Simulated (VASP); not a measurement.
# Sr4Al16F (a cell with a defect) in VASP: relaxation of the atoms with LDA

Aim: the relaxation of the atoms of Sr4Al16F (a cell with a defect) with LDA.

Everything below comes from runs of VASP 6.6.1. Logs are shortened: lines on timing, memory, paths and dates and some standing lists are left out, and cuts for length are marked.

## 1. The cell of the first run

The cell holds a defect, 21 atoms: a = 11.206 Å, b = 6.349 Å, c = 12.880 Å, α = 90.00°, β = 29.53°, γ = 90.00°.

## 2. Relaxation of the atoms, LDA

Contents of INCAR:

```
SYSTEM = Sr4Al16F
PREC = Accurate
ENCUT = 520
EDIFF = 1E-6
ISMEAR = -1
SIGMA = 0.05
LREAL = Auto
LASPH = .TRUE.
NELM = 60
ALGO = Normal
ISIF = 2
LWAVE = .FALSE.
LCHARG = .FALSE.
IBRION = 2
NSW = 45
EDIFFG = -0.08
KPAR = 2
```

Contents of KPOINTS:

```
regular mesh
0
G
  2 2 2
  0 0 0
```

Contents of POSCAR:

```
Sr4Al16F
1.0
    0.0000000000      0.0000000000    -11.2064000000
   -4.4890800000      4.4890800000      0.0000000000
    4.4890800000      4.4890800000    -11.2064000000
Sr Al F
4 16 1
Direct
    0.5000000000      0.5000000000      0.0000000000
    0.5000000000      0.5000000000      0.5000000000
    0.0000000000      0.0000000000      0.0000000000
    0.0000000000      0.0000000000      0.5000000000
    0.0000000000      0.7500000000      0.2500000000
    0.0000000000      0.2500000000      0.2500000000
    0.1042820000      0.5000000000      0.0000000000
    0.8957180000      0.5000000000      0.0000000000
    0.0000000000      0.7500000000      0.7500000000
    0.0000000000      0.2500000000      0.7500000000
    0.1042820000      0.5000000000      0.5000000000
    0.8957180000      0.5000000000      0.5000000000
    0.5000000000      0.2500000000      0.2500000000
    0.5000000000      0.7500000000      0.2500000000
    0.6042820000      0.0000000000      0.0000000000
    0.3957180000      0.0000000000      0.0000000000
    0.5000000000      0.2500000000      0.7500000000
    0.5000000000      0.7500000000      0.7500000000
    0.6042820000      0.0000000000      0.5000000000
    0.3957180000      0.0000000000      0.5000000000
    0.2957582000      0.7465202000      0.2455170000
```

Potentials or basis: VASP PAW LDA potentials, release 64 (Sr_sv, Al, F).

Started as:

```
cat potpaw_LDA.64/Sr_sv/POTCAR potpaw_LDA.64/Al/POTCAR potpaw_LDA.64/F/POTCAR > POTCAR
mpirun -np 2 vasp_std > vasp.out
```

OUTCAR:

```text
SYSTEM = Sr4Al16F
   PREC = Accurate
   ENCUT = 520
   EDIFF = 1E-6
   ISMEAR = -1
   LREAL = Auto
   LASPH = .TRUE.
   NELM = 60
   ISIF = 2
   IBRION = 2
   NSW = 45
   EDIFFG = -0.08

 ion  position               nearest neighbor table
   1  0.500  0.500  0.000-  21 2.26  11 3.38  15 3.38  16 3.38  11 3.38  12 3.38  15 3.38  16 3.38
                            12 3.38  18 3.59  13 3.59  14 3.59  10 3.59   9 3.59   5 3.59   6 3.59
   2  0.500  0.500  0.500-   7 3.38   7 3.38  19 3.38  20 3.38   8 3.38  19 3.38  20 3.38   8 3.38
                             6 3.59   5 3.59  13 3.59  14 3.59  17 3.59  18 3.59   9 3.59  10 3.59
   3  0.000  0.000  0.000-  19 3.38   7 3.38   8 3.38  19 3.38  20 3.38   7 3.38   8 3.38  20 3.38
                            18 3.59   5 3.59   6 3.59   9 3.59  10 3.59  13 3.59  14 3.59  17 3.59
   4  0.000  0.000  0.500-  21 2.33  11 3.38  12 3.38  15 3.38  15 3.38  16 3.38  11 3.38  12 3.38
                            16 3.38   9 3.59  10 3.59   5 3.59   6 3.59  13 3.59  14 3.59  17 3.59
   5  0.000  0.750  0.250-   7 2.78  12 2.78  16 2.78  19 2.78   6 3.17  18 3.17   6 3.17  18 3.17
                             4 3.59   1 3.59   2 3.59   3 3.59
   6  0.000  0.250  0.250-   7 2.78  12 2.78  16 2.78  19 2.78   5 3.17  17 3.17   5 3.17  17 3.17
                             4 3.59   1 3.59   2 3.59   3 3.59
   7  0.104  0.500  0.000-   8 2.34   6 2.78   5 2.78  17 2.78  18 2.78   3 3.38   2 3.38   3 3.38
                             2 3.38
   8  0.896  0.500  0.000-   7 2.34   9 2.78  10 2.78  13 2.78  14 2.78   3 3.38   2 3.38   2 3.38
                             3 3.38
   9  0.000  0.750  0.750-   8 2.78  11 2.78  15 2.78  20 2.78  10 3.17  14 3.17  10 3.17  14 3.17
                             4 3.59   2 3.59   1 3.59   3 3.59
  10  0.000  0.250  0.750-   8 2.78  11 2.78  15 2.78  20 2.78   9 3.17  13 3.17   9 3.17  13 3.17
                             4 3.59   2 3.59   1 3.59   3 3.59
  11  0.104  0.500  0.500-  12 2.34  21 2.36   9 2.78  13 2.78  14 2.78  10 2.78   4 3.38   1 3.38
                             4 3.38   1 3.38
  12  0.896  0.500  0.500-  11 2.34   6 2.78   5 2.78  17 2.78  18 2.78   4 3.38   1 3.38   1 3.38
                             4 3.38
  13  0.500  0.250  0.250-   8 2.78  11 2.78  15 2.78  20 2.78  14 3.17  10 3.17  14 3.17  10 3.17
                             3 3.59   1 3.59   4 3.59   2 3.59
  14  0.500  0.750  0.250-  21 2.34  11 2.78  15 2.78  20 2.78   8 2.78  13 3.17   9 3.17  13 3.17
                             9 3.17   1 3.59   2 3.59   4 3.59   3 3.59
  15  0.604  0.000  0.000-  16 2.34  21 2.35  13 2.78  14 2.78   9 2.78  10 2.78   1 3.38   4 3.38
                             1 3.38   4 3.38
  16  0.396  0.000  0.000-  15 2.34   6 2.78   5 2.78  17 2.78  18 2.78   4 3.38   4 3.38   1 3.38
                             1 3.38
  17  0.500  0.250  0.750-   7 2.78  12 2.78  16 2.78  19 2.78  18 3.17   6 3.17  18 3.17   6 3.17
                             4 3.59   1 3.59   3 3.59   2 3.59
  18  0.500  0.750  0.750-   7 2.78  12 2.78  16 2.78  19 2.78  17 3.17   5 3.17  17 3.17   5 3.17
                             4 3.59   1 3.59   3 3.59   2 3.59
  19  0.604  0.000  0.500-  20 2.34   6 2.78  17 2.78  18 2.78   5 2.78   2 3.38   3 3.38   2 3.38
                             3 3.38
  20  0.396  0.000  0.500-  19 2.34  10 2.78  13 2.78  14 2.78   9 2.78   3 3.38   3 3.38   2 3.38
                             2 3.38
  21  0.296  0.747  0.246-   1 2.26   4 2.33  14 2.34  15 2.35  11 2.36

  LATTYP: Found a simple tetragonal cell.
 ALAT       =     6.3485178186
 C/A-ratio  =     1.7651994245

  Lattice vectors:

 A1 = (  -4.4890800000,  -4.4890800000,   0.0000000000)
 A2 = (  -4.4890800000,   4.4890800000,   0.0000000000)
 A3 = (   0.0000000000,   0.0000000000, -11.2064000000)

Analysis of symmetry for initial positions (statically):
=====================================================================
 Subroutine PRICEL returns:
 Original cell was already a primitive cell.

 Routine SETGRP: Setting up the symmetry group for a
 simple tetragonal supercell.

 Subroutine GETGRP returns: Found  1 space group operations
 (whereof  1 operations were pure point group operations)
 out of a pool of 16 trial point group operations.

The static configuration has the point symmetry C_1 .

Analysis of symmetry for dynamics (positions and initial velocities):
=====================================================================
 Subroutine PRICEL returns:
 Original cell was already a primitive cell.

 Routine SETGRP: Setting up the symmetry group for a
 simple tetragonal supercell.

 Subroutine GETGRP returns: Found  1 space group operations
 (whereof  1 operations were pure point group operations)
 out of a pool of 16 trial point group operations.

The dynamic configuration has the point symmetry C_1 .

 Subroutine INISYM returns: Found  1 space group operations
 (whereof  1 operations are pure point group operations),
 and found     1 'primitive' translations

----------------------------------------------------------------------------------------

                                     Primitive cell

  volume of cell :     451.6591

  direct lattice vectors                    reciprocal lattice vectors
     0.000000000  0.000000000-11.206400000    -0.111381397 -0.111381397 -0.089234723
    -4.489080000  4.489080000  0.000000000    -0.111381397  0.111381397  0.000000000
     4.489080000  4.489080000-11.206400000     0.111381397  0.111381397  0.000000000

  length of vectors
    11.206400000  6.348517819 12.879715814     0.181037197  0.157517082  0.157517082

  position of ions in fractional coordinates (direct lattice)
     0.500000000  0.500000000  0.000000000
     0.500000000  0.500000000  0.500000000
     0.000000000  0.000000000  0.000000000
     0.000000000  0.000000000  0.500000000
     0.000000000  0.750000000  0.250000000
     0.000000000  0.250000000  0.250000000
[... 13 lines left out ...]
     0.395718000  0.000000000  0.500000000
     0.295758200  0.746520200  0.245517000

  ion indices of the primitive-cell ions
   primitive index   ion index
                 1           1
                 2           2
                 3           3
                 4           4
                 5           5
                 6           6
[... 13 lines left out ...]
                20          20
                21          21

----------------------------------------------------------------------------------------

 KPOINTS: regular mesh

Automatic generation of k-mesh.
 Grid dimensions read from file:
 generate k-points for:    2    2    2

 Generating k-lattice:

  Cartesian coordinates                     Fractional coordinates (reciprocal lattice)
    -0.055690698 -0.055690698 -0.044617362     0.500000000  0.000000000  0.000000000
    -0.055690698  0.055690698  0.000000000     0.000000000  0.500000000  0.000000000
     0.055690698  0.055690698  0.000000000     0.000000000  0.000000000  0.500000000

  Length of vectors
     0.090518599  0.078758541  0.078758541

  Shift w.r.t. Gamma in fractional coordinates (k-lattice)
     0.000000000  0.000000000  0.000000000

 Subroutine IBZKPT returns following result:
 ===========================================

 Found      8 irreducible k-points:

 Following reciprocal coordinates:
            Coordinates               Weight
  0.000000  0.000000  0.000000      1.000000
  0.500000  0.000000  0.000000      1.000000
  0.500000  0.500000  0.500000      1.000000
  0.000000  0.500000  0.000000      1.000000
  0.000000  0.000000  0.500000      1.000000
  0.500000  0.500000  0.000000      1.000000
  0.500000  0.000000  0.500000      1.000000
  0.000000  0.500000  0.500000      1.000000
   k-points           NKPTS =      8   k-points in BZ     NKDIM =      8   number of bands    NBANDS=     58
   number of dos      NEDOS =    301   number of ions     NIONS =     21
   total plane-waves  NPLWV = 387072
   dimension x,y,z NGX =    84 NGY =   48 NGZ =   96
   dimension x,y,z NGXF=   168 NGYF=   96 NGZF=  192
   ions per type =               4  16   1
   NGX,Y,Z   is equivalent  to a cutoff of  12.46, 12.57, 12.39 a.u.
   NGXF,Y,Z  is equivalent  to a cutoff of  24.92, 25.14, 24.78 a.u.
 SYSTEM =  Sr4Al16F
   PREC   = accura    normal or accurate (medium, high low for compatibility)
   ISTART =      0    job   : 0-new  1-cont  2-samecut
   ICHARG =      2    charge: 1-file 2-atom 10-const
   ISPIN  =      1    spin polarized calculation?
   LNONCOLLINEAR =      F non collinear calculations
   LSORBIT =      F    spin-orbit coupling
   LASPH  =      T    aspherical Exc in radial PAW
   ENCUT  =  520.0 eV  38.22 Ry    6.18 a.u.  20.84 11.80 23.95*2*pi/ulx,y,z
   NELM   =     60;   NELMIN=  2; NELMDL= -5     # of ELM steps
   EDIFF  = 0.1E-05   stopping-criterion for ELM
   LREAL  =      T    real-space projection
   EDIFFG = -.8E-01   stopping-criterion for IOM
   NSW    =     45    number of steps for IOM
   IBRION =      2    ionic relax: 0-MD 1-quasi-New 2-CG
   NFREE  =      1    steps in history (QN), initial steepest desc. (CG)
   ISIF   =      2    stress and relaxation
   ISYM   =      2    0-nonsym 1-usesym 2-fastsym
   POTIM  = 0.5000    time-step for ionic-motion
   TEBEG  =    0.0;   TEEND  =   0.0 temperature during run
   PSTRESS=    0.0 pullay stress
   NELECT =      95.0000    total number of electrons
   NUPDOWN=      -1.0000    fix difference up-down
   EMIN   =  10.00;   EMAX   =-10.00  energy-range for DOS
   EFERMI =   0.00;   METHOD = LEGACY
   ISMEAR =    -1;   SIGMA  =   0.05  broadening in eV -4-tet -1-fermi 0-gaus
   EFERMI_NEDOS =   21; number of points for ismear=-14 and -15
   IALGO  =     38    algorithm
   IMIX   =      4    mixing-type and parameters
     AMIX     =   0.40;   BMIX     =  1.00
     AMIX_MAG =   1.60;   BMIX_MAG =  1.00
  volume/ion in A,a.u.               =      21.51       145.14
  Fermi-wavevector in a.u.,A,eV,Ry     =   0.973597  1.839831 12.896834  0.947891
  Thomas-Fermi vector in A             =   2.103989
   LORBIT       =      0    0 simple, 1 ext, 2 COOP (PROOUT), +10 PAW based schemes
   GGA     = CA    functional components
   LHFCALC =     F    Hartree Fock is set to
   AEXX    =    0.0000 exact exchange contribution
   IVDW    =     0    specifies the selected vdW correction
   LEPSILON=     F    determine dielectric tensor
   LRPA    =     F    only Hartree local field effects (RPA)
 conjugate gradient relaxation of ions
 non-spin polarized calculation
  energy-cutoff  :      520.00
  volume of cell :      451.66
 maximum number of plane-waves:     12197
 NGX is ok and might be reduce to    84

--------------------------------------- Ionic step        1  -------------------------------------------

 number of electron      95.0000005 magnetization

 Free energy of the ion-electron system (eV)
  ---------------------------------------------------
  ext. energy  EPLUGINS =         0.00000000
  ---------------------------------------------------
  free energy    TOTEN  =       -82.76672513 eV

  energy without entropy =      -82.68188590  energy(sigma->0) =      -82.72430551

------------------------ aborting loop because EDIFF is reached ----------------------------------------

  FORCE on cell =-STRESS in cart. coord.  units (eV):
  Direction    XX          YY          ZZ          XY          YZ          ZX
  --------------------------------------------------------------------------------------
  -------------------------------------------------------------------------------------
  Total       -9.4134363    -10.2669087      8.0304654     -0.0085917     -0.2330652     -0.0224142
  in kB      -33.3924254    -36.4199610     28.4865919     -0.0304776     -0.8267556     -0.0795101
  external PRESSURE =     -13.7752648 kB  Pullay stress =       0.0000000 kB
[... 146 lines left out ...]
  FREE ENERGIE OF THE ION-ELECTRON SYSTEM (eV)
  ---------------------------------------------------
  free  energy   TOTEN  =       -84.2872939712 eV

  energy  without entropy=      -84.2199453282  energy(sigma->0) =      -84.25361965

[... ionic steps 4 to 41 ...]

--------------------------------------- Ionic step       42  -------------------------------------------

 number of electron      95.0000001 magnetization

------------------------ aborting loop because EDIFF is reached ----------------------------------------
[... 105 lines left out ...]
--------------------------------------- Ionic step       44  -------------------------------------------

 number of electron      95.0000005 magnetization

 Free energy of the ion-electron system (eV)
  ---------------------------------------------------
  ext. energy  EPLUGINS =         0.00000000
  ---------------------------------------------------
  free energy    TOTEN  =       -84.84674909 eV

  energy without entropy =      -84.79942092  energy(sigma->0) =      -84.82308500

 E-fermi :   5.2549     XC(G=0):  -9.5839

 val. band max:        5.2410210601   @ k =   0.5000   0.0000   0.5000
 cond. band min:       5.2879243237   @ k =   0.5000   0.5000   0.0000
 fundamental gap:      0.0469032636
 Fermi energy:         5.2549093696

 k-point     1 :       0.0000    0.0000    0.0000
  band No.  band energies     occupation
      1     -30.3502      2.00000
      2     -30.3428      2.00000
      3     -30.1453      2.00000
      4     -30.1350      2.00000
      5     -21.4502      2.00000
      6     -12.5565      2.00000
[... 525 lines left out ...]
  FREE ENERGIE OF THE ION-ELECTRON SYSTEM (eV)
  ---------------------------------------------------
  free  energy   TOTEN  =       -84.8467490896 eV

  energy  without entropy=      -84.7994209157  energy(sigma->0) =      -84.82308500

 reached required accuracy - stopping structural energy minimisation
```

Wall time 82 min (2 MPI ranks of Intel Xeon Platinum 8488C (Sapphire Rapids), shared host); peak memory 0.68 GiB.

Results:

```
Free energy                  : -84.8467 eV
Energy gained by relaxing    : 99.0 meV/atom
Ionic steps                  : 44
Pressure after relaxing      : -2.3 GPa
Largest force after relaxing : 0.067 eV/Å
Band gap on the k mesh       : zero (an odd number of electrons rules out a gap without spin polarisation)
```

Forces in eV/Å, atoms in the order of the input:
```
Sr   0.028 -0.043  0.024
Sr  -0.031 -0.004 -0.019
Sr   0.023 -0.003 -0.006
Sr   0.025  0.030  0.014
Al   0.012  0.005  0.019
Al  -0.007  0.002  0.010
Al  -0.014  0.015  0.012
Al  -0.003  0.011  0.005
Al  -0.032  0.013  0.003
Al   0.045 -0.009  0.048
Al   0.009 -0.006 -0.043
Al   0.014  0.002 -0.008
Al  -0.027 -0.011  0.002
Al   0.006  0.007  0.005
Al  -0.005 -0.003 -0.006
Al   0.002  0.000 -0.037
Al   0.016 -0.003 -0.026
Al  -0.019  0.005  0.008
Al  -0.011 -0.014  0.002
Al  -0.004 -0.006 -0.002
F   -0.027  0.011 -0.006
```

The path:
```
step  energy change (eV)  largest force (eV/Å)  pressure (GPa)
   1              0.0000                2.7176           -1.38
   3             -1.5206                0.3501           -2.18
   5             -1.5438                0.2505           -2.26
   7             -1.5742                0.2874           -2.39
   9             -1.6122                0.4968           -2.49
  11             -1.6266                0.5147           -2.51
  13             -1.6765                0.5812           -2.54
  15             -1.7726                0.3026           -2.45
  17             -1.7925                0.1856           -2.46
  19             -1.8204                0.3078           -2.50
  21             -1.8411                0.1198           -2.41
  23             -1.8550                0.0976           -2.37
  25             -1.8687                0.1925           -2.38
  27             -1.8899                0.2340           -2.36
  29             -1.9609                0.4088           -2.19
  31             -1.9754                0.4062           -2.18
  33             -1.9765                0.4063           -2.17
  35             -2.0088                0.2205           -2.24
  37             -2.0298                0.2272           -2.34
  39             -2.0548                0.1278           -2.34
  41             -2.0622                0.1468           -2.34
  43             -2.0751                0.1120           -2.32
  44             -2.0800                0.0669           -2.34
```

Final structure:
```cif
data_structure
_symmetry_space_group_name_H-M 'P 1'
_symmetry_Int_Tables_number 1
_cell_length_a 11.2064
_cell_length_b 6.3485
_cell_length_c 12.8797
_cell_angle_alpha 90.000
_cell_angle_beta 29.532
_cell_angle_gamma 90.000
_cell_volume 451.66
loop_
_atom_site_label
_atom_site_type_symbol
_atom_site_fract_x
_atom_site_fract_y
_atom_site_fract_z
_atom_site_occupancy
Sr1 Sr 0.47644 0.49862 0.01057 1
Sr2 Sr 0.50358 0.49559 0.50451 1
Sr3 Sr 0.99516 0.00702 0.99320 1
Sr4 Sr 0.98566 0.98873 0.50101 1
Al1 Al 0.99964 0.75133 0.24878 1
Al2 Al 0.99614 0.24751 0.24880 1
Al3 Al 0.11042 0.50321 0.00387 1
Al4 Al 0.89298 0.51738 0.98648 1
Al5 Al 0.01494 0.76233 0.73255 1
Al6 Al 0.99615 0.23720 0.76465 1
Al7 Al 0.07307 0.45966 0.53940 1
Al8 Al 0.87076 0.49352 0.50532 1
Al9 Al 0.51170 0.26708 0.23580 1
Al10 Al 0.45938 0.69678 0.30283 1
Al11 Al 0.62330 0.01125 0.98762 1
Al12 Al 0.38138 0.00541 0.99353 1
Al13 Al 0.48921 0.24864 0.75143 1
Al14 Al 0.49363 0.74989 0.75129 1
Al15 Al 0.61698 0.99638 0.49683 1
Al16 Al 0.39560 0.01418 0.48306 1
F1 F 0.40964 0.79481 0.20397 1
```

Caveat: the k points lie up to 0.49 Å⁻¹ apart, too coarse for converged energies and pressures of a metal; the relaxation stopped at a loose force limit of 0.08 eV/Å, so its end isn't a converged minimum.

The gap in the log of VASP goes by the Fermi energy; the results here count the filled bands.